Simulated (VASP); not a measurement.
# MnO2 (C2/m) in VASP: further runs

The runs below take MnO2 through single point, relaxation of cell and atoms, with PBE+D3(BJ).

All numbers are computed with VASP 6.6.1; they aren't measurements. Logs are shortened: lines on timing, memory, paths and dates and some standing lists are left out, and cuts for length are marked.

### Step 1. The cell of the first run

Symmetry: C2/m, No. 12, monoclinic system. Conventional cell: a = 4.968 Å, b = 2.869 Å, c = 4.917 Å, α = 90.00°, β = 109.54°, γ = 90.00°. Within 2.5 Å of Mn (site symmetry 2/m) lie 6 O at 1.91 Å. O (site symmetry m) has 3 Mn at 1.91 Å within 2.5 Å.

### Step 2. Single point, PBE+D3(BJ), collinear spin, ferromagnetic start

INCAR reads:

```
ALGO     = Normal         # electronic algorithm
EDIFF    = 1E-6           # SCF threshold, eV
ENCUT    = 520            # plane-wave cutoff, eV
GGA      = PE             # functional
ISIF     = 2              # what is computed and relaxed
ISMEAR   = 0              # smearing method
ISPIN    = 2              # spin polarisation
IVDW     = 12             # dispersion correction
LASPH    = True           # aspherical terms in the spheres
LCHARG   = False          # write CHGCAR
LMAXMIX  = 4              # l up to which the mixer works
LORBIT   = 11             # projections on sites
LREAL    = False          # projectors in reciprocal space
LWAVE    = False          # write WAVECAR
MAGMOM   = 2.83 0 0       # initial moments
NBANDS   = 24             # bands
NELM     = 150            # most SCF steps
PREC     = Accurate       # precision mode
SIGMA    = 0.1            # smearing width, eV
```

KPOINTS reads:

```
k-points
0
Gamma
  8 8 4
```

POSCAR reads:

```
MnO2
1.0
    2.4842068545     -1.4343144429     -0.0016876457
    2.4842068545      1.4343144429     -0.0016876457
   -1.6410607453      0.0000000000      4.6345410887
Mn O
1 2
Direct
    0.0000000000      0.0000000000      0.0000000000
    0.7347654481      0.7347654481      0.2057858615
    0.2652345519      0.2652345519      0.7942141385
```

Potentials or basis: VASP PAW PBE potentials, release 64 (Mn_pv, O).

Launch:

```sh
$ cat potpaw_PBE.64/Mn_pv/POTCAR potpaw_PBE.64/O/POTCAR > POTCAR
$ mpirun -np 1 vasp_std > vasp.out
```

OUTCAR:

```text
EDIFF = 1E-6
   ENCUT = 520
   GGA = PE
   ISIF = 2
   ISMEAR = 0
   ISPIN = 2
   IVDW = 12
   LASPH = True
   LORBIT = 11
   LREAL = False
   NELM = 150
   PREC = Accurate
 IVDW          = 12

 ion  position               nearest neighbor table
   1  0.000  0.000  0.000-   2 1.91   3 1.91   2 1.91   2 1.91   3 1.91   3 1.91
   2  0.735  0.735  0.206-   1 1.91   1 1.91   1 1.91
   3  0.265  0.265  0.794-   1 1.91   1 1.91   1 1.91

  LATTYP: Found a base centered monoclinic cell.
 ALAT       =     4.9684148555
 B/A-ratio  =     0.5773730595
 C/A-ratio  =     0.9895526440
 COS(beta)  =    -0.3344261459

  Lattice vectors:

 A1 = (   2.4842068545,  -1.4343144429,  -0.0016876457)
 A2 = (   2.4842068545,   1.4343144429,  -0.0016876457)
 A3 = (  -1.6410607453,   0.0000000000,   4.6345410887)

Analysis of symmetry for initial positions (statically):
=====================================================================
 Subroutine PRICEL returns:
 Original cell was already a primitive cell.

 Routine SETGRP: Setting up the symmetry group for a
 base centered monoclinic supercell.

 Subroutine GETGRP returns: Found  4 space group operations
 (whereof  4 operations were pure point group operations)
 out of a pool of  4 trial point group operations.

The static configuration has the point symmetry C_2h.

Analysis of symmetry for dynamics (positions and initial velocities):
=====================================================================
 Subroutine PRICEL returns:
 Original cell was already a primitive cell.

 Routine SETGRP: Setting up the symmetry group for a
 base centered monoclinic supercell.

 Subroutine GETGRP returns: Found  4 space group operations
 (whereof  4 operations were pure point group operations)
 out of a pool of  4 trial point group operations.

The dynamic configuration has the point symmetry C_2h.

Analysis of structural, dynamic, and magnetic symmetry:
=====================================================================
 Subroutine PRICEL returns:
 Original cell was already a primitive cell.

 Routine SETGRP: Setting up the symmetry group for a
 base centered monoclinic supercell.

 Subroutine GETGRP returns: Found  4 space group operations
 (whereof  4 operations were pure point group operations)
 out of a pool of  4 trial point group operations.

The overall configuration has the point symmetry C_2h.

 Subroutine INISYM returns: Found  4 space group operations
 (whereof  4 operations are pure point group operations),
 and found     1 'primitive' translations

----------------------------------------------------------------------------------------

                                     Primitive cell

  volume of cell :      33.0190

  direct lattice vectors                    reciprocal lattice vectors
     2.484206855 -1.434314443 -0.001687646     0.201319912 -0.348598595  0.071286067
     2.484206855  1.434314443 -0.001687646     0.201319912  0.348598595  0.071286067
    -1.641060745  0.000000000  4.634541089     0.000146619  0.000000000  0.215823011

  length of vectors
     2.868543963  2.868543963  4.916508057     0.408818286  0.408818286  0.215823061

  position of ions in fractional coordinates (direct lattice)
     0.000000000  0.000000000  0.000000000
     0.734765448  0.734765448  0.205785861
     0.265234552  0.265234552  0.794214139

  ion indices of the primitive-cell ions
   primitive index   ion index
                 1           1
                 2           2
                 3           3

----------------------------------------------------------------------------------------

 KPOINTS: k-points

Automatic generation of k-mesh.
 Grid dimensions read from file:
 generate k-points for:    8    8    4

 Generating k-lattice:

  Cartesian coordinates                     Fractional coordinates (reciprocal lattice)
     0.025164989 -0.043574824  0.008910758     0.125000000 -0.000000000  0.000000000
     0.025164989  0.043574824  0.008910758    -0.000000000  0.125000000  0.000000000
     0.000036655  0.000000000  0.053955753     0.000000000  0.000000000  0.250000000

  Length of vectors
     0.051102286  0.051102286  0.053955765

  Shift w.r.t. Gamma in fractional coordinates (k-lattice)
     0.000000000  0.000000000  0.000000000

 Subroutine IBZKPT returns following result:
 ===========================================

 Found     78 irreducible k-points:

 Following reciprocal coordinates:
            Coordinates               Weight
  0.000000  0.000000  0.000000      1.000000
  0.125000  0.000000 -0.000000      4.000000
  0.250000  0.000000 -0.000000      4.000000
  0.375000  0.000000 -0.000000      4.000000
  0.500000  0.000000 -0.000000      2.000000
  0.125000  0.125000 -0.000000      2.000000
[... 16 lines left out ...]
  0.125000  0.000000  0.250000      4.000000
  0.250000  0.000000  0.250000      4.000000
 [... further k-points ...]
   k-points           NKPTS =     78   k-points in BZ     NKDIM =     78   number of bands    NBANDS=     24
   number of dos      NEDOS =    301   number of ions     NIONS =      3
   total plane-waves  NPLWV =  23040
   dimension x,y,z NGX =    24 NGY =   24 NGZ =   40
   dimension x,y,z NGXF=    48 NGYF=   48 NGZF=   80
   ions per type =               1   2
   NGX,Y,Z   is equivalent  to a cutoff of  13.91, 13.91, 13.53 a.u.
   NGXF,Y,Z  is equivalent  to a cutoff of  27.82, 27.82, 27.05 a.u.
 SYSTEM =  unknown system
   PREC   = accura    normal or accurate (medium, high low for compatibility)
   ISTART =      0    job   : 0-new  1-cont  2-samecut
   ICHARG =      2    charge: 1-file 2-atom 10-const
   ISPIN  =      2    spin polarized calculation?
   LNONCOLLINEAR =      F non collinear calculations
   LSORBIT =      F    spin-orbit coupling
   LASPH  =      T    aspherical Exc in radial PAW
   ENCUT  =  520.0 eV  38.22 Ry    6.18 a.u.   5.33  5.33  9.14*2*pi/ulx,y,z
   NELM   =    150;   NELMIN=  2; NELMDL= -5     # of ELM steps
   EDIFF  = 0.1E-05   stopping-criterion for ELM
   LREAL  =      F    real-space projection
   EDIFFG = 0.1E-04   stopping-criterion for IOM
   NSW    =      0    number of steps for IOM
   IBRION =     -1    ionic relax: 0-MD 1-quasi-New 2-CG
   NFREE  =      0    steps in history (QN), initial steepest desc. (CG)
   ISIF   =      2    stress and relaxation
   ISYM   =      2    0-nonsym 1-usesym 2-fastsym
   POTIM  = 0.5000    time-step for ionic-motion
   TEBEG  =    0.0;   TEEND  =   0.0 temperature during run
   PSTRESS=    0.0 pullay stress
   NELECT =      25.0000    total number of electrons
   NUPDOWN=      -1.0000    fix difference up-down
   EMIN   =  10.00;   EMAX   =-10.00  energy-range for DOS
   EFERMI =   0.00;   METHOD = LEGACY
   ISMEAR =     0;   SIGMA  =   0.10  broadening in eV -4-tet -1-fermi 0-gaus
   EFERMI_NEDOS =   21; number of points for ismear=-14 and -15
   IALGO  =     38    algorithm
   IMIX   =      4    mixing-type and parameters
     AMIX     =   0.40;   BMIX     =  1.00
     AMIX_MAG =   1.60;   BMIX_MAG =  1.00
  volume/ion in A,a.u.               =      11.01        74.27
  Fermi-wavevector in a.u.,A,eV,Ry     =   1.492107  2.819674 30.291794  2.226384
  Thomas-Fermi vector in A             =   2.604677
   LORBIT       =     11    0 simple, 1 ext, 2 COOP (PROOUT), +10 PAW based schemes
   GGA     = PE    functional components
   LHFCALC =     F    Hartree Fock is set to
   AEXX    =    0.0000 exact exchange contribution
   IVDW    =    12    specifies the selected vdW correction
   LEPSILON=     F    determine dielectric tensor
   LRPA    =     F    only Hartree local field effects (RPA)
 spin polarized calculation
 Gauss-broadening in eV      SIGMA  =   0.10
  energy-cutoff  :      520.00
  volume of cell :       33.02
 maximum number of plane-waves:       908
 NGX is ok and might be reduce to    24
   NGX = 11   NGY = 11   NGZ = 19

 number of electron      24.9999991 magnetization       2.9998940

 Free energy of the ion-electron system (eV)
  ---------------------------------------------------
  ext. energy  EPLUGINS =         0.00000000
  ---------------------------------------------------
  free energy    TOTEN  =       -23.82156828 eV

  energy without entropy =      -23.82156828  energy(sigma->0) =      -23.82156828

 E-fermi :   3.4384     XC(G=0): -10.7189

 val. band max:        3.0320521699   @ k =   0.1250   0.1250   0.5000
 cond. band min:       3.9138660522   @ k =   0.0000   0.0000   0.0000
 fundamental gap:      0.8818138823
 Fermi energy:         3.4383647556

 spin component 1

 k-point     1 :       0.0000    0.0000    0.0000
  band No.  band energies     occupation
      1     -47.2505      1.00000
      2     -47.2504      1.00000
      3     -47.2457      1.00000
      4     -16.4429      1.00000
      5     -14.1799      1.00000
      6      -3.1488      1.00000
[... 16 lines left out ...]
     23      26.0915      0.00000
     24      26.1069      0.00000

 k-point     2 :       0.1250    0.0000   -0.0000
  band No.  band energies     occupation
      1     -47.2729      1.00000
      2     -47.2555      1.00000
      3     -47.2421      1.00000
      4     -16.2465      1.00000
      5     -14.2390      1.00000
      6      -2.9331      1.00000
[... 16 lines left out ...]
     23      25.9292      0.00000
     24      27.1714      0.00000
[... 565 lines left out ...]
     23      25.6328      0.00000
     24      26.0997      0.00000

 k-point    24 :       0.2500    0.0000    0.2500
  band No.  band energies     occupation
      1     -47.3269      1.00000
      2     -47.2678      1.00000
      3     -47.2332      1.00000
      4     -15.6781      1.00000
      5     -14.4636      1.00000
      6      -3.1015      1.00000
[... 16 lines left out ...]
     23      23.9795      0.00000
     24      25.9152      0.00000

 [... further k-points ...]

 spin component 2

 k-point     1 :       0.0000    0.0000    0.0000
  band No.  band energies     occupation
      1     -44.1793      1.00000
      2     -44.1793      1.00000
      3     -44.0089      1.00000
      4     -16.2987      1.00000
      5     -14.0781      1.00000
      6      -2.2866      1.00000
[... 16 lines left out ...]
     23      26.7634      0.00000
     24      26.7811      0.00000

 k-point     2 :       0.1250    0.0000   -0.0000
  band No.  band energies     occupation
      1     -44.2060      1.00000
      2     -44.1851      1.00000
      3     -44.0042      1.00000
      4     -16.1040      1.00000
      5     -14.1332      1.00000
      6      -2.0743      1.00000
[... 16 lines left out ...]
     23      26.5075      0.00000
     24      27.5986      0.00000
[... 565 lines left out ...]
     23      26.2827      0.00000
     24      26.6142      0.00000

 k-point    24 :       0.2500    0.0000    0.2500
  band No.  band energies     occupation
      1     -44.2699      1.00000
      2     -44.1993      1.00000
      3     -43.9930      1.00000
      4     -15.5410      1.00000
      5     -14.3487      1.00000
      6      -2.3502      1.00000
[... 16 lines left out ...]
     23      24.8642      0.00000
     24      26.3143      0.00000

 [... further k-points ...]

------------------------ aborting loop because EDIFF is reached ----------------------------------------

 Edisp (eV)   -0.39575

 E8    (eV) :    -0.1397

  FORCE on cell =-STRESS in cart. coord.  units (eV):
  Direction    XX          YY          ZZ          XY          YZ          ZX
  --------------------------------------------------------------------------------------
  -------------------------------------------------------------------------------------
  Total       0.26788     0.26757     0.13716     0.00000     0.00000    -0.00170
  in kB      12.99809    12.98304     6.65539     0.00000     0.00000    -0.08271
  external pressure =       10.88 kB  Pullay stress =        0.00 kB

 VOLUME and BASIS-vectors are now :
 -----------------------------------------------------------------------------
  energy-cutoff  :      520.00
  volume of cell :       33.02
      direct lattice vectors                 reciprocal lattice vectors
     2.484206855 -1.434314443 -0.001687646     0.201319912 -0.348598595  0.071286067
     2.484206855  1.434314443 -0.001687646     0.201319912  0.348598595  0.071286067
    -1.641060745  0.000000000  4.634541089     0.000146619  0.000000000  0.215823011

 POSITION                                       TOTAL-FORCE (eV/Angst)
 -----------------------------------------------------------------------------------
      0.00000      0.00000      0.00000        -0.000000     -0.000000      0.000000
      3.31291      0.00000      0.95124         0.000561      0.000000      0.125126
      0.01444      0.00000      3.67992        -0.000561      0.000000     -0.125126
 -----------------------------------------------------------------------------------
    total drift:                                0.000000     -0.000000     -0.000000

  FREE ENERGIE OF THE ION-ELECTRON SYSTEM (eV)
  ---------------------------------------------------
  free  energy   TOTEN  =       -24.2173202246 eV

  energy  without entropy=      -24.2173202245  energy(sigma->0) =      -24.21732022

 total charge

# of ion       s       p       d       tot
------------------------------------------
    1        0.351   6.456   4.910  11.717
    2        1.582   3.410   0.000   4.992
    3        1.582   3.410   0.000   4.992
--------------------------------------------------
tot          3.515  13.276   4.910  21.701

 magnetization (x)

# of ion       s       p       d       tot
------------------------------------------
    1        0.031   0.039   2.777   2.846
    2        0.004   0.035   0.000   0.038
    3        0.004   0.035   0.000   0.038
--------------------------------------------------
tot          0.038   0.109   2.777   2.923
```

Wall time 99 s (1 thread of Intel Xeon Platinum 8259CL at 2.50GHz (Skylake/Cascade Lake), shared host); peak memory 0.24 GiB.

What came out:

| Quantity | Value |
| --- | --- |
| Free energy | -24.2173 eV |
| Pressure | 1.1 GPa |
| Largest force | 0.125 eV/Å |
| Band gap on the k mesh | 0.88 eV, indirect (least direct gap 0.96 eV) |
| Net moment | 3.00 μB per cell |
| Site moments | Mn +2.85; O +0.04 μB |
| Valence electrons inside the program's atomic spheres | Mn 11.72; O 4.99 |
| Dispersion energy per atom | -0.132 eV |

Forces on the atoms (eV/Å):
```
Mn   0.000  0.000  0.000
O    0.001  0.000  0.125
O   -0.001  0.000 -0.125
```

Stress tensor (GPa, compression positive):
```
 1.30  0.00 -0.01
 0.00  1.30  0.00
-0.01  0.00  0.67
```

Levels at points of the mesh, in eV from the valence-band top:
Spin up:
| k point | band 12 | band 13 | band 14 | band 15 | band 16 | band 17 |
| --- | --- | --- | --- | --- | --- | --- |
| (0.00, 0.00, 0.00) | -1.32 | -1.08 | -0.32 | 2.89 | 2.89 | 7.13 |
| (0.50, 0.00, 0.00) | -1.83 | -1.73 | -0.95 | 2.05 | 2.71 | 12.08 |
| (0.50, 0.50, 0.00) | -1.83 | -1.78 | -1.08 | 2.27 | 2.79 | 11.13 |
| (0.00, 0.00, 0.50) | -1.37 | -1.37 | -0.08 | 2.92 | 2.92 | 9.27 |
| (0.50, 0.00, 0.50) | -1.83 | -1.78 | -1.08 | 2.27 | 2.79 | 11.12 |
| (0.50, 0.50, 0.50) | -1.83 | -1.74 | -0.95 | 2.04 | 2.71 | 12.09 |
Spin down:
```tsv
k point	band 7	band 8	band 9	band 10	band 11	band 12	band 13	band 14	band 15	band 16
(0.00, 0.00, 0.00)	-4.92	-4.92	-1.27	-1.27	-0.92	0.88	0.88	2.49	4.18	4.18
(0.50, 0.00, 0.00)	-4.24	-4.17	-3.25	-2.64	-1.97	1.25	1.62	1.93	3.57	4.05
(0.50, 0.50, 0.00)	-4.50	-4.11	-2.73	-2.71	-1.71	1.08	1.63	1.93	3.69	4.11
(0.00, 0.00, 0.50)	-4.90	-4.44	-2.22	-1.32	-1.32	0.88	0.88	2.53	4.20	4.20
(0.50, 0.00, 0.50)	-4.50	-4.11	-2.73	-2.71	-1.71	1.08	1.63	1.93	3.69	4.11
(0.50, 0.50, 0.50)	-4.25	-4.17	-3.26	-2.64	-1.96	1.25	1.62	1.93	3.57	4.05
```

Caveat: a cell with one magnetic atom can't hold antiferromagnetic order, which such compounds often take.

(Continued in part 2 of 3.)
